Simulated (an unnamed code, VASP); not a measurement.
Two plane-wave programs on MoS2

INCAR

```
ALGO = Normal
EDIFF = 1E-7
ENCUT = 520
GGA = PS
ISIF = 2
ISMEAR = 1
LASPH = T
LCHARG = F
LREAL = F
LWAVE = F
NBANDS = 35
NELM = 80
PREC = Accurate
SIGMA = 0.105
```

KPOINTS

```
k-points
0
Gamma
  12 12 4
```

POSCAR

```
MoS2
1.0
    3.2300574392      0.0000000000      0.0000000000
   -1.6150287196      2.7973117980      0.0000000000
    0.0000000000      0.0000000000     12.4622076118
Mo S
2 4
Direct
    0.3333333333      0.6666666667      0.2500000000
    0.6666666667      0.3333333333      0.7500000000
    0.3333333333      0.6666666667      0.6259932117
    0.6666666667      0.3333333333      0.1259932117
    0.3333333333      0.6666666667      0.8740067883
    0.6666666667      0.3333333333      0.3740067883
```

Input for the unnamed code:

```yaml
crystal:
  lattice:
    - [3.2300574392, 0.0, 0.0]
    - [-1.6150287196, 2.797311798, 0.0]
    - [0.0, 0.0, 12.4622076118]
  atoms:
    - { symbol: Mo, position: [0.3333333333, 0.6666666667, 0.25] }
    - { symbol: Mo, position: [0.6666666667, 0.3333333333, 0.75] }
    - { symbol: S, position: [0.3333333333, 0.6666666667, 0.6259932117] }
    - { symbol: S, position: [0.6666666667, 0.3333333333, 0.1259932117] }
    - { symbol: S, position: [0.3333333333, 0.6666666667, 0.8740067883] }
    - { symbol: S, position: [0.6666666667, 0.3333333333, 0.3740067883] }
basis:
  ecutwfc: 420
kpoints:
  mp_grid: { grid: [12, 12, 4] }
hamiltonian:
  xc: pbesol
scf:
  occupations: { method: cold, width: 0.2 }
output:
  forces: true
  stress: true
  eigenvalues: true
```

Alike in both runs: task single point; functional PBEsol; k mesh 12 × 12 × 4; no spin polarisation.

```csv
,VASP,unnamed code
version,VASP 6.6.1,unnamed code
potentials or method,"VASP PAW PBE potentials, release 64 (Mo_sv, S)","scalar-relativistic, plane waves, PAW"
plane-wave cutoff (eV),520,420
occupations,"methfessel-paxton of order 1, width 0.105 eV","cold, width 0.2 eV"
valence electrons in the cell,52,52
```

```csv
,VASP,unnamed code,unnamed code less VASP
gap on the k mesh at the Fermi level (eV),0.73,0.71,-0.016
least direct gap on the mesh (eV),1.47,1.46,-0.004
pressure (GPa),-6.1,-6.1,+0.01
"traceless stress, the component that is largest in VASP (GPa)",3.55,3.56,+0.009
rms of the force components (eV/Å),0.137,0.139,+0.0010
```

VASP's potentials were made for PBE, not for PBEsol. Atom by atom the forces differ by 0.001 eV/Å (rms over components).

Run times:

- unnamed code: 5.2 s of wall time on 2 threads of an AMD EPYC 7R43 (Zen 3), started by `dft run input.yaml --threads 2 --pin off --max-ram 4096MiB --backend cpu --events-out ev --progress --plain --runs-dir out`.

Each time is that of a single run on a shared host, so it is rough. A run may also have computed things that aren't shown. The unnamed code was a development build. These times show the scale of the cost.
